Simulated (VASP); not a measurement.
# MoS2 (R3m) in VASP: further runs, part 2 of 2

VASP 6.6.1. Earlier steps stand in the parts before.

### Step 5. Single point, PBEsol+D3(BJ)

The input, INCAR:

```
SYSTEM = MoS2
PREC     = Accurate       ! precision mode
ENCUT    = 500            ! plane-wave cutoff, eV
EDIFF    = 1E-6           ! SCF threshold, eV
ISMEAR   = 0              ! smearing method
SIGMA    = 0.01           ! smearing width, eV
LREAL    = .FALSE.        ! projectors in reciprocal space
LASPH    = .TRUE.         ! aspherical terms in the spheres
NELM     = 120            ! most SCF steps
ALGO     = Normal         ! electronic algorithm
ISIF     = 2              ! what is computed and relaxed
LWAVE    = .FALSE.        ! write WAVECAR
LCHARG   = .FALSE.        ! write CHGCAR
GGA      = PS             ! functional
IVDW     = 12             ! dispersion correction
NBANDS   = 20             ! bands
GGA_COMPAT= .FALSE.
```

The input, KPOINTS:

```
Automatic mesh
0
G
  6 6 6
  0 0 0
```

The input, POSCAR:

```
MoS2
1.0
    1.5875907347      0.9165959380      6.1939395993
   -1.5875907347      0.9165959380      6.1939395993
    0.0000000000     -1.8331918760      6.1939395993
Mo S
1 2
Direct
   -0.0000146007     -0.0000146007     -0.0000146007
    0.4170015121      0.4170015121      0.4170015121
    0.2496797553      0.2496797553      0.2496797553
```

Potentials or basis: VASP PAW PBE potentials, release 64 (Mo_sv, S).

The run is started by

```
$ cat potpaw_PBE.64/Mo_sv/POTCAR potpaw_PBE.64/S/POTCAR > POTCAR
$ mpirun -np 1 vasp_std > vasp.out
```

OUTCAR:

```text
SYSTEM = MoS2
   PREC = Accurate
   ENCUT = 500
   EDIFF = 1E-6
   ISMEAR = 0
   LREAL = .FALSE.
   LASPH = .TRUE.
   NELM = 120
   ISIF = 2
   GGA = PS
   IVDW = 12
 IVDW          = 12

 ion  position               nearest neighbor table
   1  1.000  1.000  1.000-   3 2.40   3 2.40   3 2.40   2 2.40   2 2.40   2 2.40
   2  0.417  0.417  0.417-   1 2.40   1 2.40   1 2.40
   3  0.250  0.250  0.250-   1 2.40   1 2.40   1 2.40

  LATTYP: Found a trigonal (rhomboedric) cell.
 ALAT       =     6.4595263150
 COS(alpha) =     0.8791891991

  Lattice vectors:

 A1 = (   1.5875907347,   0.9165959380,   6.1939395993)
 A2 = (  -1.5875907347,   0.9165959380,   6.1939395993)
 A3 = (   0.0000000000,  -1.8331918760,   6.1939395993)

Analysis of symmetry for initial positions (statically):
=====================================================================
 Subroutine PRICEL returns:
 Original cell was already a primitive cell.

 Routine SETGRP: Setting up the symmetry group for a
 trigonal (rhombohedral) supercell.

 Subroutine GETGRP returns: Found  6 space group operations
[... 164 lines left out ...]

  energy without entropy =      -23.43934229  energy(sigma->0) =      -23.43934229

 E-fermi :   7.4422     XC(G=0): -10.9253

 val. band max:        7.3242317185   @ k =   0.5000   0.5000   0.5000
 cond. band min:       8.2530983397   @ k =  -0.1667   0.1667   0.0000
 fundamental gap:      0.9288666213
 Fermi energy:         7.4421779330

 k-point     1 :       0.0000    0.0000    0.0000
  band No.  band energies     occupation
      1     -54.1203      2.00000
      2     -28.3099      2.00000
      3     -28.0832      2.00000
      4     -28.0832      2.00000
      5      -7.6393      2.00000
      6      -5.9662      2.00000
[... 541 lines left out ...]
     19      15.3893      0.00000
     20      15.7898      0.00000

 [... further k-points ...]

------------------------ aborting loop because EDIFF is reached ----------------------------------------

 Edisp (eV)   -1.08609

 E8    (eV) :    -0.6813

  FORCE on cell =-STRESS in cart. coord.  units (eV):
  Direction    XX          YY          ZZ          XY          YZ          ZX
  --------------------------------------------------------------------------------------
  -------------------------------------------------------------------------------------
  Total      -2.17421    -2.17421    -1.55406     0.00000     0.00000     0.00000
  in kB     -64.41369   -64.41369   -46.04088     0.00000     0.00000     0.00000
  external pressure =      -58.29 kB  Pullay stress =        0.00 kB

 VOLUME and BASIS-vectors are now :
 -----------------------------------------------------------------------------
  energy-cutoff  :      500.00
  volume of cell :       54.08
      direct lattice vectors                 reciprocal lattice vectors
     1.587590735  0.916595938  6.193939599     0.314942629  0.181832212  0.053816045
    -1.587590735  0.916595938  6.193939599    -0.314942629  0.181832212  0.053816045
     0.000000000 -1.833191876  6.193939599     0.000000000 -0.363664423  0.053816045

 POSITION                                       TOTAL-FORCE (eV/Angst)
 -----------------------------------------------------------------------------------
      0.00000      0.00000     18.58155         0.000000      0.000000      0.002453
      0.00000      0.00000      7.74865         0.000000     -0.000000     -0.126979
      0.00000      0.00000      4.63950         0.000000     -0.000000      0.124526
 -----------------------------------------------------------------------------------
    total drift:                               -0.000000     -0.000000     -0.000044

  FREE ENERGIE OF THE ION-ELECTRON SYSTEM (eV)
  ---------------------------------------------------
  free  energy   TOTEN  =       -24.5254331946 eV

  energy  without entropy=      -24.5254331946  energy(sigma->0) =      -24.52543319
```

OSZICAR:

```text
N       E                     dE             d eps       ncg     rms          rms(c)
DAV:   1     0.177958504967E+03    0.17796E+03   -0.13030E+04  1288   0.119E+03
DAV:   2    -0.175385420271E+02   -0.19550E+03   -0.19004E+03  1584   0.310E+02
DAV:   3    -0.248368315462E+02   -0.72983E+01   -0.72201E+01  1584   0.557E+01
DAV:   4    -0.249258970461E+02   -0.89065E-01   -0.89009E-01  1556   0.640E+00
DAV:   5    -0.249271503478E+02   -0.12533E-02   -0.12532E-02  1592   0.758E-01    0.250E+01
DAV:   6    -0.238236570342E+02    0.11035E+01   -0.10202E+01  1368   0.195E+01    0.866E+00
DAV:   7    -0.235524156088E+02    0.27124E+00   -0.37182E+00  1312   0.111E+01    0.583E+00
DAV:   8    -0.234404648465E+02    0.11195E+00   -0.53478E-01  1448   0.447E+00    0.166E+00
DAV:   9    -0.234404611441E+02    0.37024E-05   -0.21426E-02  1480   0.889E-01    0.594E-01
DAV:  10    -0.234393485284E+02    0.11126E-02   -0.80362E-03  1432   0.613E-01    0.129E-01
DAV:  11    -0.234393476773E+02    0.85117E-06   -0.43578E-04  1516   0.144E-01    0.452E-02
DAV:  12    -0.234393318940E+02    0.15783E-04   -0.65616E-05  1452   0.525E-02    0.237E-02
DAV:  13    -0.234393422453E+02   -0.10351E-04   -0.16369E-05  1392   0.227E-02    0.810E-03
DAV:  14    -0.234393422905E+02   -0.45191E-07   -0.10853E-06  1004   0.629E-03
   1 F= -.24525433E+02 E0= -.24525433E+02  d E =-.100212E-64
```

stdout:

```text
POSCAR found type information on POSCAR MoS
 POSCAR found :  2 types and       3 ions
 scaLAPACK will be used
 -----------------------------------------------------------------------------
|                                                                             |
|                                                                             |
|     You enforced a specific xc type in the INCAR file but a different       |
|     I HOPE YOU KNOW WHAT YOU ARE DOING!                                     |
|                                                                             |
 -----------------------------------------------------------------------------

 LDA part: xc-table for (Slater+PW92), standard interpolation
 POSCAR, INCAR and KPOINTS ok, starting setup
 FFT: planning ... GRIDC
 FFT: planning ... GRID_SOFT
 FFT: planning ... GRID
 WAVECAR not read
 entering main loop
```

It took 2.5 min on 1 thread of Intel Xeon 8481C, shared host; peak memory 0.32 GiB.

What came out:

| Quantity | Value |
| --- | --- |
| Free energy | -24.5254 eV |
| Pressure | -5.8 GPa |
| Largest force | 0.127 eV/Å |
| Band gap on the k mesh | 0.93 eV (least direct gap 1.69 eV) |
| Dispersion energy per atom | -0.362 eV |

Forces on the atoms (eV/Å):
```
Mo   0.000  0.000  0.002
S    0.000  0.000 -0.127
S    0.000  0.000  0.125
```

Caveat: the cell stands under tension; the PAW data sets were made with another functional, which shifts forces and pressure a little. A k mesh can miss the band edges.

### Step 6. Single point, LDA

The input, INCAR:

```
SYSTEM = MoS2
PREC = Accurate ; ENCUT = 500
EDIFF = 1E-6 ; ISMEAR = 0
SIGMA = 0.01 ; LREAL = .FALSE.
LASPH = .TRUE. ; NELM = 120
ALGO = Normal ; ISIF = 2
LWAVE = .FALSE. ; LCHARG = .FALSE.
GGA = CA ; NBANDS = 20
GGA_COMPAT = .FALSE.
```

The input, KPOINTS:

```
regular mesh
0
G
  4 4 4
  0 0 0
```

POSCAR is that of step 5.

Potentials or basis: VASP PAW LDA potentials, release 64 (Mo_sv, S).

The run is started by

```
$ cat potpaw_LDA.64/Mo_sv/POTCAR potpaw_LDA.64/S/POTCAR > POTCAR
$ mpirun -np 1 vasp_std > vasp.out
```

Wall time 66 s (1 thread of Intel Xeon (Emerald Rapids), shared host); peak memory 0.24 GiB.

Results (log left out):

```yaml
Free_energy: -24.4974 eV
Pressure: -5.5 GPa
Largest_force: 0.337 eV/Å
Band_gap_on_the_k_mesh: 1.18 eV (least direct gap 2.10 eV)
```

Forces in eV/Å, atoms in the order of the input:
```
Mo   0.000  0.000 -0.004
S    0.000  0.000 -0.333
S    0.000  0.000  0.337
```

Stress tensor (GPa, compression positive):
```
-6.06  0.00  0.00
 0.00 -6.06  0.00
 0.00  0.00 -4.29
```

Levels at points of the mesh, in eV from the valence-band top:
| k point | band 9 | band 10 | band 11 | band 12 | band 13 | band 14 | band 15 | band 16 | band 17 | band 18 |
| --- | --- | --- | --- | --- | --- | --- | --- | --- | --- | --- |
| (0.00, 0.00, 0.00) | -3.36 | -2.25 | -2.25 | -1.23 | -1.18 | 2.01 | 2.01 | 2.40 | 2.40 | 5.36 |
| (0.50, 0.00, 0.00) | -4.96 | -3.95 | -2.32 | -1.60 | -1.45 | 1.57 | 1.97 | 3.39 | 3.43 | 5.15 |
| (0.50, 0.50, 0.00) | -4.66 | -3.88 | -2.88 | -1.78 | -1.28 | 1.52 | 2.10 | 2.92 | 3.84 | 5.90 |
| (0.50, 0.50, 0.50) | -3.37 | -3.37 | -2.23 | -2.23 | 0.00 | 2.10 | 2.10 | 2.27 | 2.27 | 5.51 |

Caveat: the k points lie up to 0.58 Å⁻¹ apart. A k mesh can miss the band edges.

### Step 7. Overview

```csv
level,potentials or basis,k mesh,gap on the mesh (eV),pressure (GPa),largest force (eV/Å)
PBEsol,"VASP PAW PBE potentials, release 64 (Mo_sv, S)",4 × 4 × 4,1.21,-2.9,0.18
PBEsol,"VASP PAW PBE potentials, release 64 (Mo_sv, S)",3 × 3 × 3,1.14,-2.6,0.36
PBE,"VASP PAW PBE potentials, release 64 (Mo_sv, S)",4 × 4 × 4,1.24,1.9,0.07
PBEsol+D3(BJ),"VASP PAW PBE potentials, release 64 (Mo_sv, S)",6 × 6 × 6,0.93,-5.8,0.13
LDA,"VASP PAW LDA potentials, release 64 (Mo_sv, S)",4 × 4 × 4,1.18,-5.5,0.34
```

Alike in all rows: task single point; no spin polarisation; cell as given; cutoff (eV) 500; smearing gaussian 0.01 eV.

Caveats: some runs use coarse meshes; the PAW data sets were made with another functional, which shifts forces and pressure a little (at least some runs); the cell stands under tension (at least some runs).

Total energies depend on the potentials used, so only differences within one code and one set of settings carry meaning.
